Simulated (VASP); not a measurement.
Input of a VASP 6.6.1 run:

The input INCAR:

```
SYSTEM = ZrS2
ALGO = Normal
DIPOL = 0.5 0.5 0.500
EDIFF = 1E-6
ENCUT = 400
GGA = PE
GGA_COMPAT = .False.
IDIPOL = 3
ISIF = 2
ISMEAR = 0
IVDW = 12
LASPH = .True.
LCHARG = .True.
LDIPOL = .True.
LELF = .True.
LREAL = .False.
LVACPOTAV = .True.
LVHAR = .True.
LWAVE = .False.
NBANDS = 19
NELM = 120
NELMDL = -8
PREC = Accurate
SIGMA = 0.02
```

KPOINTS

```
k-points
0
Gamma
  9 9 1
  0 0 0
```

The input POSCAR:

```
ZrS2
1.0
    3.7190000000      0.0000000000      0.0000000000
   -1.8595000000      3.2207484767      0.0000000000
    0.0000000000      0.0000000000     32.0000000000
Zr S
1 2
Direct
    0.0000000000      0.0000000000      0.5000000000
    0.3333333333      0.6666666667      0.5513750000
    0.3333333333      0.6666666667      0.4486250000
```

Potentials or basis: VASP PAW PBE potentials, release 64 (Zr_sv, S).

Launch:

```bash
$ cat potpaw_PBE.64/Zr_sv/POTCAR potpaw_PBE.64/S/POTCAR > POTCAR
$ mpirun -np 1 vasp_std > vasp.out
```

Task: Predict the band gap on the k mesh.

Result: 1.07 eV (least direct gap 1.29 eV).

Task: Estimate the dispersion energy per atom.

Result: -0.225 eV.

Forces on the atoms (eV/Å):
```
Zr   0.000  0.000  0.000
S    0.000  0.000 -1.390
S    0.000  0.000  1.390
```

The PBE+D3(BJ) single point behind this (3 atoms in its input) needed 3.1 min of wall time on one MPI rank of Intel Xeon 8259CL. The host was shared with other jobs.
